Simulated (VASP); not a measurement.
Set up this calculation in VASP 6.6.1, as the native input.

- Task: electric field gradients
- Functional: PBE
- Potentials or basis: VASP PAW PBE potentials, release 64 (Pb_d)
- Cutoff: 400 eV
- k mesh: 11 × 11 × 11
- Occupations: fermi-dirac, width 0.08 eV
- Spin: no spin polarisation
- Dipole correction: no
- Further INCAR settings: ALGO = Normal; EDIFF = 1e-08; NBANDS = 13

The structure of Pb lies in POSCAR:

```
Pb
1.0
    3.2289556060      0.0000000000      0.0000000000
    0.0000000000      3.2289556060      0.0000000000
    0.0000000000      0.0000000000      3.2289556060
Pb
1
Direct
    0.0000000000      0.0000000000      0.0000000000
```

This isn't the form of Pb at room conditions, which is fcc.

The input as run:

INCAR

```
  PREC = Accurate
  ENCUT = 400
  EDIFF = 1E-8
  ISMEAR = -1
  SIGMA = 0.08
  LREAL = F
  LASPH = T
  NELM = 120
  ALGO = Normal
  ISIF = 2
  LWAVE = F
  LCHARG = F
  GGA = PE
  LEFG = T
  NBANDS = 13
  GGA_COMPAT = F
```

KPOINTS

```
Automatic mesh
0
Gamma
  11 11 11
```

Potentials or basis: VASP PAW PBE potentials, release 64 (Pb_d).

Command:

```sh
$ cat potpaw_PBE.64/Pb_d/POTCAR > POTCAR
$ mpirun -np 1 vasp_std > vasp.out
```

It gave:

```json
{
 "Pressure": "0.8 GPa",
 "Band gap on the k mesh": "zero (bands 7 and 8 overlap by 6.60 eV)",
 "Largest electric field gradient by atom": "under 0.05 V/Å² on every atom"
}
```

Caveat: spin-orbit coupling is left out, which moves the levels of the heavy elements.

Run time: 9 s on 1 thread of Intel Xeon 8481C, on a shared host, peak memory 0.14 GiB.
